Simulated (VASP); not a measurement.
Input of a VASP 6.6.1 run:

INCAR

```
ALGO = Normal
EDIFF = 1E-7
ENCUT = 520
GGA = PE
ISIF = 2
ISMEAR = -1
ISPIN = 2
LASPH = True
LCHARG = False
LORBIT = 11
LREAL = False
LWAVE = False
MAGMOM = 0.1667 0.1667 0.1667 0.1667 0.1667 0.1667
NBANDS = 27
NELECT = 29.0
NELM = 150
PREC = Accurate
SIGMA = 0.0653
```

The input KPOINTS:

```
Automatic mesh
0
Gamma
  6 5 3
  0.5 0 0.5
```

POSCAR

```
NaHO
1.0
    3.4495952600      0.0000000000      0.0000000000
    0.0000000000      3.4435680100      0.0000000000
   -2.0677983000      0.0000000000      5.7341133300
O Na H
2 2 2
Direct
    0.1640000000      0.2500000000      0.2270000000
    0.8360000000      0.7500000000      0.7730000000
    0.3200000000      0.2500000000      0.8290000000
    0.6800000000      0.7500000000      0.1710000000
    0.0540000000      0.2500000000      0.3860000000
    0.9460000000      0.7500000000      0.6140000000
```

Potentials or basis: VASP PAW PBE potentials, release 64 (O, Na_pv, H).

Run with:

```bash
$ cat potpaw_PBE.64/O/POTCAR potpaw_PBE.64/Na_pv/POTCAR potpaw_PBE.64/H/POTCAR > POTCAR
$ mpirun -np 1 vasp_std > vasp.out
```

(1) Estimate the largest force.

(2) Estimate the net moment.

Results:

(1) 2.569 eV/Å.

(2) 0.05 μB per cell.

Caveat: the k points lie up to 0.37 Å⁻¹ apart; the cell carries a net charge on a neutralising background, which shifts energy and pressure; forces of over 1 eV/Å act on the atoms, so gaps and moduli don't describe the material at rest.

Cost: the PBE single point behind this (6 atoms in its input) took 2.2 min of wall time on one MPI rank of Intel Xeon Platinum 8488C (Sapphire Rapids). The host was shared with other jobs.
